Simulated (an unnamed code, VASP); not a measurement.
# Y2Si3O: VASP beside the unnamed code

```
CELL_PARAMETERS angstrom
4.03572 0.00000 0.00000
-2.01786 3.49504 0.00000
0.00000 0.00000 7.32366
ATOMIC_POSITIONS crystal
Y 0.66667 0.33333 0.82246
Y 0.33333 0.66667 0.17754
Si 0.66667 0.33333 0.41268
Si 0.33333 0.66667 0.58732
Si 0.00000 0.00000 0.50000
O 0.00000 0.00000 0.00000
```

Change from the starting cell: species swapped into the Li3SmSb2 type (P-3m1, No. 164).

Alike in both runs: functional PBE; k mesh 12 × 12 × 6; occupations gaussian, width 0.1 eV; no spin polarisation.

The unnamed code relaxed the structure, and its values are those at the end. VASP's run is a single point on that final structure, the one shown.

```csv
,VASP,unnamed code
version,VASP 6.6.1,unnamed code
potentials or method,"VASP PAW PBE potentials, release 64 (Y_sv, Si, O)","scalar-relativistic, plane waves, PAW"
plane-wave cutoff (eV),520,420
valence electrons in the cell,40,40
```

```csv
,VASP,unnamed code,unnamed code less VASP
gap on the k mesh at the Fermi level (eV),none,none,-
pressure (GPa),-0.1,0.0,+0.10
```

A gap of «none» marks a metal or a gap that the smearing closes. The functional is the same, so the differences come from potentials, cutoffs and numerics.

How long it took:

|  | VASP | unnamed code |
| --- | --- | --- |
| wall time | not given | 60 s |
| run on | 1 core | 1 thread |
| processor | Intel Xeon 6975P-C (Granite Rapids) | Intel Xeon Platinum 8488C (Sapphire Rapids) |
| launch command | `mpirun -np 1 vasp_std > vasp.out` | `dft run input.yaml --threads 1 --pin off --max-ram 2560MiB --backend cpu --events-out ev --progress --plain --runs-dir out` |

Each time is that of a single run on a shared host, so it is rough. The unnamed code's time covers its whole relaxation, of 6 steps. The unnamed code was a development build.
